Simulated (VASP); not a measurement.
# AlP in VASP: relaxation of the atoms with PBE

Aim: the relaxation of the atoms of AlP with PBE.

All numbers are computed with VASP 6.6.1; they aren't measurements. Logs are shortened: lines on timing, memory, paths and dates and some standing lists are left out, and cuts for length are marked.

## Step 1: The cell of the first run

The cell holds a slab with vacuum, 14 atoms: a = 3.894 Å, b = 5.507 Å, c = 26.682 Å, α = 90.00°, β = 90.00°, γ = 90.00°.

## Step 2: Relaxation of the atoms, PBE

INCAR

```
ALGO = Normal
DIPOL = 0.5 0.5 0.500
EDIFF = 1E-7
EDIFFG = -0.02
ENCUT = 450
GGA = PE
GGA_COMPAT = F
IBRION = 2
IDIPOL = 3
ISIF = 2
ISMEAR = 0
KPAR = 4
LASPH = T
LCHARG = F
LDIPOL = T
LREAL = F
LWAVE = F
NELM = 120
NELMDL = -8
NELMIN = 4
NSW = 80
PREC = Accurate
SIGMA = 0.05
```

KPOINTS

```
k-points
0
Gamma
  7 5 1
```

POSCAR

```
AlP
1.0
    3.8938964361      0.0000000000      0.0000000000
    0.0000000000      5.5068011504      0.0000000000
    0.0000000000      0.0000000000     26.6816893082
Al P
7 7
Direct
    0.5000000000      0.5000000000      0.2810916473
    0.0000000000      0.0000000000      0.3540610982
    0.5000000000      0.5000000000      0.4270305491
    0.0000000000      0.0000000000      0.5000000000
    0.5000000000      0.5000000000      0.5729694509
    0.0000000000      0.0000000000      0.6459389018
    0.5000000000      0.5000000000      0.7189083527
    0.0000000000      0.7500000000      0.2810916473
    0.5000000000      0.2500000000      0.3540610982
    0.0000000000      0.7500000000      0.4270305491
    0.5000000000      0.2500000000      0.5000000000
    0.0000000000      0.7500000000      0.5729694509
    0.5000000000      0.2500000000      0.6459389018
    0.0000000000      0.7500000000      0.7189083527
```

Potentials or basis: VASP PAW PBE potentials, release 64 (Al, P).

The run is started by

```console
> cat potpaw_PBE.64/Al/POTCAR potpaw_PBE.64/P/POTCAR > POTCAR
> mpirun -np 4 vasp_std > vasp.out
```

OUTCAR:

```text
EDIFF = 1E-7
   EDIFFG = -0.02
   ENCUT = 450
   GGA = PE
   IBRION = 2
   ISIF = 2
   ISMEAR = 0
   LASPH = T
   LREAL = F
   NELM = 120
   NELMDL = -8
   NELMIN = 4
   NSW = 80
   PREC = Accurate

 ion  position               nearest neighbor table
   1  0.500  0.500  0.281-   9 2.38   8 2.38   8 2.38
   2  0.000  0.000  0.354-   8 2.38  10 2.38   9 2.38   9 2.38
   3  0.500  0.500  0.427-  11 2.38   9 2.38  10 2.38  10 2.38
   4  0.000  0.000  0.500-  10 2.38  12 2.38  11 2.38  11 2.38
   5  0.500  0.500  0.573-  11 2.38  13 2.38  12 2.38  12 2.38
   6  0.000  0.000  0.646-  14 2.38  12 2.38  13 2.38  13 2.38
   7  0.500  0.500  0.719-  13 2.38  14 2.38  14 2.38
   8  0.000  0.750  0.281-   2 2.38   1 2.38   1 2.38
   9  0.500  0.250  0.354-   1 2.38   3 2.38   2 2.38   2 2.38
  10  0.000  0.750  0.427-   4 2.38   2 2.38   3 2.38   3 2.38
  11  0.500  0.250  0.500-   3 2.38   5 2.38   4 2.38   4 2.38
  12  0.000  0.750  0.573-   4 2.38   6 2.38   5 2.38   5 2.38
  13  0.500  0.250  0.646-   7 2.38   5 2.38   6 2.38   6 2.38
  14  0.000  0.750  0.719-   6 2.38   7 2.38   7 2.38

  LATTYP: Found a simple orthorhombic cell.
 ALAT       =     3.8938964361
 B/A-ratio  =     1.4142135624
 C/A-ratio  =     6.8521825750

  Lattice vectors:

 A1 = (   3.8938964361,   0.0000000000,   0.0000000000)
 A2 = (   0.0000000000,   5.5068011504,   0.0000000000)
 A3 = (   0.0000000000,   0.0000000000,  26.6816893082)

Analysis of symmetry for initial positions (statically):
=====================================================================
 Subroutine PRICEL returns:
 Original cell was already a primitive cell.

 Routine SETGRP: Setting up the symmetry group for a
 simple orthorhombic supercell.

 Subroutine GETGRP returns: Found  4 space group operations
 (whereof  4 operations were pure point group operations)
 out of a pool of  8 trial point group operations.

The static configuration has the point symmetry C_2v.

Analysis of symmetry for dynamics (positions and initial velocities):
=====================================================================
 Subroutine PRICEL returns:
 Original cell was already a primitive cell.

 Routine SETGRP: Setting up the symmetry group for a
 simple orthorhombic supercell.

 Subroutine GETGRP returns: Found  4 space group operations
 (whereof  4 operations were pure point group operations)
 out of a pool of  8 trial point group operations.

The dynamic configuration has the point symmetry C_2v.

 Subroutine INISYM returns: Found  4 space group operations
 (whereof  4 operations are pure point group operations),
 and found     1 'primitive' translations

----------------------------------------------------------------------------------------

                                     Primitive cell

  volume of cell :     572.1332

  direct lattice vectors                    reciprocal lattice vectors
     3.893896436  0.000000000  0.000000000     0.256812172  0.000000000  0.000000000
     0.000000000  5.506801150  0.000000000     0.000000000  0.181593628  0.000000000
     0.000000000  0.000000000 26.681689308     0.000000000  0.000000000  0.037478886

  length of vectors
     3.893896436  5.506801150 26.681689308     0.256812172  0.181593628  0.037478886

  position of ions in fractional coordinates (direct lattice)
     0.500000000  0.500000000  0.281091647
     0.000000000  0.000000000  0.354061098
     0.500000000  0.500000000  0.427030549
     0.000000000  0.000000000  0.500000000
     0.500000000  0.500000000  0.572969451
     0.000000000  0.000000000  0.645938902
     0.500000000  0.500000000  0.718908353
     0.000000000  0.750000000  0.281091647
     0.500000000  0.250000000  0.354061098
     0.000000000  0.750000000  0.427030549
     0.500000000  0.250000000  0.500000000
     0.000000000  0.750000000  0.572969451
     0.500000000  0.250000000  0.645938902
     0.000000000  0.750000000  0.718908353

  ion indices of the primitive-cell ions
   primitive index   ion index
                 1           1
                 2           2
                 3           3
                 4           4
                 5           5
                 6           6
                 7           7
                 8           8
                 9           9
                10          10
                11          11
                12          12
                13          13
                14          14

----------------------------------------------------------------------------------------

 KPOINTS: k-points

Automatic generation of k-mesh.
 Grid dimensions read from file:
 generate k-points for:    7    5    1

 Generating k-lattice:

  Cartesian coordinates                     Fractional coordinates (reciprocal lattice)
     0.036687453  0.000000000  0.000000000     0.142857143  0.000000000  0.000000000
     0.000000000  0.036318726  0.000000000     0.000000000  0.200000000  0.000000000
     0.000000000  0.000000000  0.037478886     0.000000000  0.000000000  1.000000000

  Length of vectors
     0.036687453  0.036318726  0.037478886

  Shift w.r.t. Gamma in fractional coordinates (k-lattice)
     0.000000000  0.000000000  0.000000000

 Subroutine IBZKPT returns following result:
 ===========================================

 Found     12 irreducible k-points:

 Following reciprocal coordinates:
            Coordinates               Weight
  0.000000  0.000000  0.000000      1.000000
  0.142857  0.000000  0.000000      2.000000
  0.285714  0.000000  0.000000      2.000000
  0.428571  0.000000  0.000000      2.000000
  0.000000  0.200000  0.000000      2.000000
  0.142857  0.200000  0.000000      4.000000
  0.285714  0.200000  0.000000      4.000000
  0.428571  0.200000  0.000000      4.000000
  0.000000  0.400000  0.000000      2.000000
  0.142857  0.400000  0.000000      4.000000
  0.285714  0.400000  0.000000      4.000000
  0.428571  0.400000  0.000000      4.000000
   k-points           NKPTS =     12   k-points in BZ     NKDIM =     12   number of bands    NBANDS=     36
   number of dos      NEDOS =    301   number of ions     NIONS =     14
   total plane-waves  NPLWV = 215040
   dimension x,y,z NGX =    28 NGY =   40 NGZ =  192
   dimension x,y,z NGXF=    56 NGYF=   80 NGZF=  384
   ions per type =               7   7
   NGX,Y,Z   is equivalent  to a cutoff of  11.95, 12.08, 11.96 a.u.
   NGXF,Y,Z  is equivalent  to a cutoff of  23.91, 24.15, 23.93 a.u.
 SYSTEM =  unknown system
   PREC   = accura    normal or accurate (medium, high low for compatibility)
   ISTART =      0    job   : 0-new  1-cont  2-samecut
   ICHARG =      2    charge: 1-file 2-atom 10-const
   ISPIN  =      1    spin polarized calculation?
   LNONCOLLINEAR =      F non collinear calculations
   LSORBIT =      F    spin-orbit coupling
   LASPH  =      T    aspherical Exc in radial PAW
   ENCUT  =  450.0 eV  33.07 Ry    5.75 a.u.   6.74  9.52 46.15*2*pi/ulx,y,z
   NELM   =    120;   NELMIN=  4; NELMDL= -8     # of ELM steps
   EDIFF  = 0.1E-06   stopping-criterion for ELM
   LREAL  =      F    real-space projection
   EDIFFG = -.2E-01   stopping-criterion for IOM
   NSW    =     80    number of steps for IOM
   IBRION =      2    ionic relax: 0-MD 1-quasi-New 2-CG
   NFREE  =      1    steps in history (QN), initial steepest desc. (CG)
   ISIF   =      2    stress and relaxation
   ISYM   =      2    0-nonsym 1-usesym 2-fastsym
   POTIM  = 0.5000    time-step for ionic-motion
   TEBEG  =    0.0;   TEEND  =   0.0 temperature during run
   PSTRESS=    0.0 pullay stress
   NELECT =      56.0000    total number of electrons
   NUPDOWN=      -1.0000    fix difference up-down
   EMIN   =  10.00;   EMAX   =-10.00  energy-range for DOS
   EFERMI =   0.00;   METHOD = LEGACY
   ISMEAR =     0;   SIGMA  =   0.05  broadening in eV -4-tet -1-fermi 0-gaus
   EFERMI_NEDOS =   21; number of points for ismear=-14 and -15
   IALGO  =     38    algorithm
   IMIX   =      4    mixing-type and parameters
     AMIX     =   0.40;   BMIX     =  1.00
     AMIX_MAG =   1.60;   BMIX_MAG =  1.00
  volume/ion in A,a.u.               =      40.87       275.78
  Fermi-wavevector in a.u.,A,eV,Ry     =   0.754464  1.425730  7.744651  0.569216
  Thomas-Fermi vector in A             =   1.852137
   LORBIT       =      0    0 simple, 1 ext, 2 COOP (PROOUT), +10 PAW based schemes
   GGA     = PE    functional components
   LHFCALC =     F    Hartree Fock is set to
   AEXX    =    0.0000 exact exchange contribution
   IVDW    =     0    specifies the selected vdW correction
   LEPSILON=     F    determine dielectric tensor
   LRPA    =     F    only Hartree local field effects (RPA)
 conjugate gradient relaxation of ions
 non-spin polarized calculation
 Gauss-broadening in eV      SIGMA  =   0.05
  energy-cutoff  :      450.00
  volume of cell :      572.13
 maximum number of plane-waves:     12487
 NGX is ok and might be reduce to    28

--------------------------------------- Ionic step        1  -------------------------------------------

 number of electron      56.0000017 magnetization

 Free energy of the ion-electron system (eV)
  ---------------------------------------------------
  ext. energy  EPLUGINS =         0.00000000
  ---------------------------------------------------
  free energy    TOTEN  =       -68.84180685 eV

  energy without entropy =      -68.84180685  energy(sigma->0) =      -68.84180685

------------------------ aborting loop because EDIFF is reached ----------------------------------------

  FORCE on cell =-STRESS in cart. coord.  units (eV):
  Direction    XX          YY          ZZ          XY          YZ          ZX
  --------------------------------------------------------------------------------------
  -------------------------------------------------------------------------------------
  Total       -3.4817230     -4.1297294     -0.8727888      0.0000000      0.0000000      0.0000000
  in kB       -9.7500689    -11.5647186     -2.4441207      0.0000000      0.0000000      0.0000000
  external PRESSURE =      -7.9196361 kB  Pullay stress =       0.0000000 kB
[... 35 lines left out ...]
--------------------------------------- Ionic step        2  -------------------------------------------

 number of electron      56.0000009 magnetization

 E-fermi :   0.0738     XC(G=0):  -5.2368

 val. band max:       -0.1944775116   @ k =   0.4286   0.4000   0.0000
 cond. band min:       1.0814827078   @ k =   0.4286   0.0000   0.0000
 fundamental gap:      1.2759602194
 Fermi energy:         0.0737870071

 k-point     1 :       0.0000    0.0000    0.0000
  band No.  band energies     occupation
      1     -11.6261      2.00000
      2     -11.2106      2.00000
      3     -10.6504      2.00000
      4     -10.0292      2.00000
      5      -9.5971      2.00000
      6      -9.3165      2.00000
[... 546 lines left out ...]
  FREE ENERGIE OF THE ION-ELECTRON SYSTEM (eV)
  ---------------------------------------------------
  free  energy   TOTEN  =       -69.6860531491 eV

  energy  without entropy=      -69.6860531491  energy(sigma->0) =      -69.68605315

 dipolmoment           0.000000      0.000000     -0.000000 electrons x Angstroem

[... ionic steps 4 to 17 ...]

--------------------------------------- Ionic step       18  -------------------------------------------

 number of electron      56.0000008 magnetization

------------------------ aborting loop because EDIFF is reached ----------------------------------------
[... 91 lines left out ...]
--------------------------------------- Ionic step       20  -------------------------------------------

 number of electron      56.0000007 magnetization

 dipolmoment           0.000000      0.000000      0.000000 electrons x Angstroem

 Free energy of the ion-electron system (eV)
  ---------------------------------------------------
  ext. energy  EPLUGINS =         0.00000000
  ---------------------------------------------------
  free energy    TOTEN  =       -70.25017996 eV

  energy without entropy =      -70.25017996  energy(sigma->0) =      -70.25017996

 E-fermi :  -0.3013     XC(G=0):  -5.1738

 val. band max:       -0.5649404730   @ k =   0.0000   0.0000   0.0000
 cond. band min:       0.6674142029   @ k =   0.4286   0.0000   0.0000
 fundamental gap:      1.2323546759
 Fermi energy:        -0.3013001498

 k-point     1 :       0.0000    0.0000    0.0000
  band No.  band energies     occupation
      1     -11.7971      2.00000
      2     -11.4638      2.00000
      3     -10.8852      2.00000
      4     -10.2068      2.00000
      5      -9.7842      2.00000
      6      -9.6093      2.00000
[... 457 lines left out ...]
     35       3.2922      0.00000
     36       3.8193      0.00000

------------------------ aborting loop because EDIFF is reached ----------------------------------------

 vacuum level on the upper side and lower side of the slab       (xc-potential included)        -0.009        -0.009

  FORCE on cell =-STRESS in cart. coord.  units (eV):
  Direction    XX          YY          ZZ          XY          YZ          ZX
  --------------------------------------------------------------------------------------
  -------------------------------------------------------------------------------------
  Total       -2.4376372     -1.0458867     -0.2086035      0.0000000      0.0000000      0.0000000
  in kB       -6.8262555     -2.9288566     -0.5841642      0.0000000      0.0000000      0.0000000
  external PRESSURE =      -3.4464255 kB  Pullay stress =       0.0000000 kB
[... 29 lines left out ...]
  FREE ENERGIE OF THE ION-ELECTRON SYSTEM (eV)
  ---------------------------------------------------
  free  energy   TOTEN  =       -70.2501799589 eV

  energy  without entropy=      -70.2501799589  energy(sigma->0) =      -70.25017996

 reached required accuracy - stopping structural energy minimisation

 vacuum level on the upper side and lower side of the slab         5.124         5.124
```

Run time: 34 min. Hardware: 4 MPI ranks of Oxide Virtual Turin-like, shared host; peak memory 0.61 GiB.

What came out:

* Free energy: -70.2502 eV
* Energy gained by relaxing: 100.6 meV/atom
* Ionic steps: 20
* Largest force after relaxing: 0.013 eV/Å
* Band gap on the k mesh: 1.23 eV (least direct gap 1.58 eV)

Forces on the atoms (eV/Å):
```
Al   0.000 -0.006  0.012
Al   0.000 -0.003  0.008
Al   0.000  0.008  0.003
Al   0.000  0.011  0.000
Al   0.000  0.008 -0.003
Al   0.000 -0.003 -0.008
Al   0.000 -0.006 -0.012
P    0.000 -0.006 -0.001
P    0.000  0.005 -0.001
P    0.000  0.002  0.000
P    0.000 -0.008  0.000
P    0.000  0.002  0.000
P    0.000  0.005  0.001
P    0.000 -0.006  0.001
```

The path:
| step | energy change (eV) | largest force (eV/Å) | pressure (GPa) |
| --- | --- | --- | --- |
| 1 | 0.0000 | 2.0801 | -0.79 |
| 2 | -0.5390 | 1.4466 | -0.59 |
| 3 | -0.8442 | 0.9148 | -0.30 |
| 4 | -1.1620 | 0.5572 | -0.44 |
| 5 | -1.3187 | 0.5078 | -0.62 |
| 6 | -1.3667 | 0.3035 | -0.62 |
| 7 | -1.3676 | 0.2745 | -0.63 |
| 8 | -1.3807 | 0.1777 | -0.60 |
| 9 | -1.3831 | 0.1797 | -0.58 |
| 10 | -1.3931 | 0.1696 | -0.54 |
| 11 | -1.3989 | 0.1531 | -0.45 |
| 12 | -1.4032 | 0.0655 | -0.43 |
| 13 | -1.4038 | 0.0764 | -0.41 |
| 14 | -1.4061 | 0.0496 | -0.41 |
| 15 | -1.4069 | 0.0636 | -0.40 |
| 16 | -1.4079 | 0.0250 | -0.39 |
| 17 | -1.4079 | 0.0249 | -0.39 |
| 18 | -1.4082 | 0.0245 | -0.37 |
| 19 | -1.4082 | 0.0252 | -0.37 |
| 20 | -1.4084 | 0.0133 | -0.34 |

Final structure:
```
CELL_PARAMETERS angstrom
3.89390 0.00000 0.00000
0.00000 5.50680 0.00000
0.00000 0.00000 26.68169
ATOMIC_POSITIONS crystal
Al 0.50000 0.55988 0.29804
Al 0.00000 0.98299 0.35077
Al 0.50000 0.48703 0.42763
Al 0.00000 0.98456 0.50000
Al 0.50000 0.48703 0.57237
Al 0.00000 0.98299 0.64923
Al 0.50000 0.55988 0.70196
P 0.00000 0.76206 0.27425
P 0.50000 0.23351 0.35444
P 0.00000 0.73952 0.42615
P 0.50000 0.23544 0.50000
P 0.00000 0.73952 0.57385
P 0.50000 0.23351 0.64556
P 0.00000 0.76206 0.72575
```

Levels at points of the mesh, in eV from the valence-band top:
```csv
k point,band 25,band 26,band 27,band 28,band 29,band 30,band 31,band 32
"(0.00, 0.00, 0.00)",-0.20,-0.14,-0.12,0.00,1.78,2.14,2.54,2.85
```
